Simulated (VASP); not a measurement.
Here is a VASP 6.6.1 calculation.

File INCAR:

```
SYSTEM = Rb
PREC     = Accurate       ! precision mode
ENCUT    = 500            ! plane-wave cutoff, eV
EDIFF    = 1E-6           ! SCF threshold, eV
ISMEAR   = 0              ! smearing method
SIGMA    = 0.02           ! smearing width, eV
LREAL    = .FALSE.        ! projectors in reciprocal space
LASPH    = .TRUE.         ! aspherical terms in the spheres
NELM     = 120            ! most SCF steps
ALGO     = Normal         ! electronic algorithm
ISIF     = 2              ! what is computed and relaxed
LWAVE    = .FALSE.        ! write WAVECAR
LCHARG   = .TRUE.         ! write CHGCAR
GGA      = CA             ! functional
LELF     = .TRUE.         ! ELF
LVHAR    = .TRUE.       
NBANDS   = 10             ! bands
GGA_COMPAT= .FALSE.
```

Contents of KPOINTS:

```
Automatic mesh
0
G
  5 5 5
  0 0 0
```

POSCAR

```
Rb
1.0
   -2.6852018238      2.6852018238      2.6852018238
    2.6852018238     -2.6852018238      2.6852018238
    2.6852018238      2.6852018238     -2.6852018238
Rb
1
Direct
    0.0000000000      0.0000000000      0.0000000000
```

Potentials or basis: VASP PAW LDA potentials, release 64 (Rb_sv).

Command:

```sh
$ cat potpaw_LDA.64/Rb_sv/POTCAR > POTCAR
$ mpirun -np 1 vasp_std > vasp.out
```

(1) Estimate the band gap on the k mesh.

(2) Estimate the pressure.

## Answers

(1) zero (an odd number of electrons rules out a gap without spin polarisation).

(2) 0.0 GPa.

Cost: the LDA single point behind this needed 13 s on one MPI rank of Intel Xeon 8259CL. The host was shared, so the time is rough.
